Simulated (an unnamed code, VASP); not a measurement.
## B3As: VASP beside the unnamed code

```
B As
1.0
    -1.65350    1.65350    3.69354
     1.65350   -1.65350    3.69354
     1.65350    1.65350   -3.69354
B As
3 1
Direct
  0.50000 0.50000 0.00000
  0.25000 0.75000 0.50000
  0.75000 0.25000 0.50000
  0.00000 0.00000 0.00000
```

Alike in both runs: task single point; functional r2SCAN; k mesh 8 × 8 × 8; occupations gaussian, width 0.1 eV; no spin polarisation.

```csv
,VASP,unnamed code
version,VASP 6.6.1,unnamed code
potentials or method,"VASP PAW PBE potentials, release 64 (B, As)","scalar-relativistic, plane waves, PAW"
plane-wave cutoff (eV),520,500
valence electrons in the cell,14,24
```

```csv
,VASP,unnamed code,unnamed code less VASP
gap on the k mesh at the Fermi level (eV),none,none,-
pressure (GPa),-5.9,-6.1,-0.14
"traceless stress, the component that is largest in VASP (GPa)",11.02,11.04,+0.012
```

VASP's potentials were made for PBE, not for r2SCAN. A gap of «none» marks a metal or a gap that the smearing closes. VASP's potentials hold 14 valence electrons a cell and the unnamed code's 24, so a difference there can come from the potentials and not from the codes.

Cost of the runs:

|  | VASP | unnamed code |
| --- | --- | --- |
| wall time | not given | 7.2 s |
| run on | 1 core | 1 thread |
| processor | Intel Xeon 8259CL | Arm Neoverse V2 |
| launch command | `mpirun -np 1 vasp_std > vasp.out` | `dft run input.yaml --threads 1 --pin off --max-ram 2560MiB --backend cpu --events-out ev --progress --plain --runs-dir out` |

Each time is that of a single run on a shared host, so it is rough. A run may also have computed things that aren't shown. The unnamed code was a development build.
